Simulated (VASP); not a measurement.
Runs of VASP 6.6.1 on BiTe4. The structure is that of space group Im-3m (No. 229), or close to it. The cells are those of the table. The cell was generated, and may not be a known phase.

```tsv
task	cell	k mesh	cutoff (eV)	gap on the mesh (eV)	pressure (GPa)	relaxed volume (Å³/atom)
single point	a = 6.254 Å, angles 109.5°, 5 atoms	8 × 8 × 8	520	none	0.0	-
single point	a = 6.265 Å, angles 109.5°, 5 atoms	4 × 4 × 4	520	none	0.1	-
single point	a = 5.953 Å, angles 109.5°, 5 atoms	4 × 4 × 4	520	none	8.2	-
relaxation of cell and atoms	relaxed from a = 6.265 Å, angles 109.5°, 5 atoms	8 × 8 × 8	600	none	0.0	(a)
relaxation of cell and atoms	relaxed from a = 5.953 Å, angles 109.5°, 5 atoms	4 × 4 × 4	600	none	0.1	37.88
```

Alike in all rows: level PBE; potentials or basis VASP PAW PBE potentials, release 64 (Bi_d, Te); no spin polarisation; smearing gaussian 0.1 eV.

Problem. Fill in the values left out.

Solution. (a) 37.67.

Caveats: spin-orbit coupling is left out, which moves the levels of the heavy elements; an odd number of electrons without spin polarisation forces a metal; a magnetic or distorted state may lie lower; the cell stands under pressure (at least some runs); the volume moved by over 15 % at a fixed basis, so the end points are rough (at least some runs).

A k mesh can miss the band edges, and the runs leave out spin-orbit coupling on Bi, Te.

A gap of «none» marks levels without a gap at the run's occupations.

Wall-clock times with 5 atoms in the input: PBE single point (3 runs), 1.7 to 5.6 min each; PBE cell relaxation (2 runs), 3.8 to 11 min each. They ran on one MPI rank of Intel Xeon 8259CL. Launch command: `mpirun -np 1 vasp_std > vasp.out`. The times give a sense of scale, and aren't a controlled comparison. The hosts were shared with other jobs, which can slow a run.
